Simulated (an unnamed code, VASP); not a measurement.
## One calculation of ZnSb2O, two programs

```
CELL_PARAMETERS angstrom
3.25843 0.00000 0.00000
-1.62921 2.82188 0.00000
0.00000 0.00000 9.89285
ATOMIC_POSITIONS crystal
Zn 0.00000 0.00000 0.50000
Sb 0.00000 0.00000 0.20076
Sb 0.00000 0.00000 0.79924
O 0.00000 0.00000 0.00000
```

Alike in both runs: functional PBE; k mesh 18 × 18 × 6; occupations gaussian, width 0.1 eV; no spin polarisation.

The unnamed code relaxed the structure, and its values are those at the end. VASP's run is a single point on that final structure, the one shown.

|  | VASP | unnamed code |
| --- | --- | --- |
| version | VASP 6.6.1 | unnamed code |
| potentials or method | VASP PAW PBE potentials, release 64 (Zn, Sb, O) | scalar-relativistic, plane waves, PAW |
| plane-wave cutoff (eV) | 520 | 420 |
| valence electrons in the cell | 28 | 48 |

|  | VASP | unnamed code | unnamed code less VASP |
| --- | --- | --- | --- |
| gap on the k mesh at the Fermi level (eV) | none | none | - |
| pressure (GPa) | 0.0 | 0.0 | -0.03 |
| rms of the force components (eV/Å) | 0.010 | 0.000 | -0.0096 |

A gap of «none» marks a metal or a gap that the smearing closes. VASP's potentials hold 28 valence electrons a cell and the unnamed code's 48, so a difference there can come from the potentials and not from the codes.

Neither program's run includes spin-orbit coupling.

How long it took:

|  | unnamed code | VASP |
| --- | --- | --- |
| wall time | 121 s | not given |
| run on | 1 thread | 1 core |
| processor | Intel Xeon at 2.7 GHz | virtual AMD Turin |
| launch command | `dft run input.yaml --threads 1 --pin off --max-ram 2560MiB --backend cpu --events-out ev --progress --plain --runs-dir out` | `mpirun -np 1 vasp_std > vasp.out` |

Each run was timed once on a shared host, so it is rough. The unnamed code's time covers its whole relaxation, of 5 steps. The unnamed code was a development build. These times show the scale of the cost.
